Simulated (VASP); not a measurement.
Wanted: the native input for a VASP 6.6.1 run.

* Task: single point
* Functional: r2SCAN
* Potentials or basis: VASP PAW PBE potentials, release 64 (Ga_d, Cu, Se)
* Cutoff: 520 eV
* k mesh: 6 × 6 × 6
* Occupations: gaussian, width 0.01 eV
* Spin: no spin polarisation
* Dipole correction: no
* Further INCAR settings: ALGO = Normal; EDIFF = 1e-06; NBANDS = 46

The system is GaCuSe2.

```
Ga Cu Se
1.0
    -2.77580    2.77580    5.49322
     2.77580   -2.77580    5.49322
     2.77580    2.77580   -5.49322
Ga Cu Se
2 2 4
Direct
  0.50000 0.50000 0.00000
  0.25000 0.75000 0.50000
  0.00000 0.00000 0.00000
  0.75000 0.25000 0.50000
  0.37500 0.37136 0.49636
  0.62864 0.12500 0.00364
  0.87500 0.87864 0.50364
  0.12136 0.62500 0.99636
```

One way to write it, as run:

POSCAR

```
GaCuSe2
1.0
   -2.7758032055      2.7758032055      5.4932221328
    2.7758032055     -2.7758032055      5.4932221328
    2.7758032055      2.7758032055     -5.4932221328
Ga Cu Se
2 2 4
Direct
    0.5000000000      0.5000000000      0.0000000000
    0.2500000000      0.7500000000      0.5000000000
    0.0000000000      0.0000000000      0.0000000000
    0.7500000000      0.2500000000      0.5000000000
    0.3750000000      0.3713580581      0.4963580581
    0.6286419419      0.1250000000      1.0036419419
    0.8750000000      0.8786419419      0.5036419419
    0.1213580581      0.6250000000     -0.0036419419
```

INCAR.step1

```
SYSTEM = GaCuSe2
ALGO = Normal
EDIFF = 1E-4
ENCUT = 520
GGA = PE
ISMEAR = 0
LASPH = .True.
LCHARG = .False.
LREAL = .False.
LWAVE = .True.
NBANDS = 46
NELM = 80
PREC = Accurate
SIGMA = 0.01
```

INCAR.step2

```
SYSTEM = GaCuSe2
ALGO = Normal
EDIFF = 1E-6
ENCUT = 520
ISIF = 2
ISMEAR = 0
ISTART = 1
LASPH = .True.
LCHARG = .False.
LMIXTAU = .True.
LREAL = .False.
LWAVE = .False.
METAGGA = R2SCAN
NBANDS = 46
NELM = 80
PREC = Accurate
SIGMA = 0.01
```

KPOINTS

```
k-points
0
Gamma
  6 6 6
  0 0 0
```

Potentials or basis: VASP PAW PBE potentials, release 64 (Ga_d, Cu, Se).

The run is started by

```bash
$ cat potpaw_PBE.64/Ga_d/POTCAR potpaw_PBE.64/Cu/POTCAR potpaw_PBE.64/Se/POTCAR > POTCAR
$ cp INCAR.step1 INCAR
$ mpirun -np 1 vasp_std > vasp.out
$ cp INCAR.step2 INCAR
$ mpirun -np 1 vasp_std > vasp.out
```

It gave:

| Item | Value |
| --- | --- |
| Pressure | 2.4 GPa |
| Largest force | 0.048 eV/Å |
| Band gap on the k mesh | 0.72 eV |

Caveat: semilocal functionals underestimate gaps, and a narrow one can read as zero; the PAW data sets were made with another functional, which shifts forces and pressure a little.

Wall time 12 min on 1 thread of AMD EPYC 9R45 96-Core Processor (Zen 5) (shared host), peak memory 0.47 GiB.
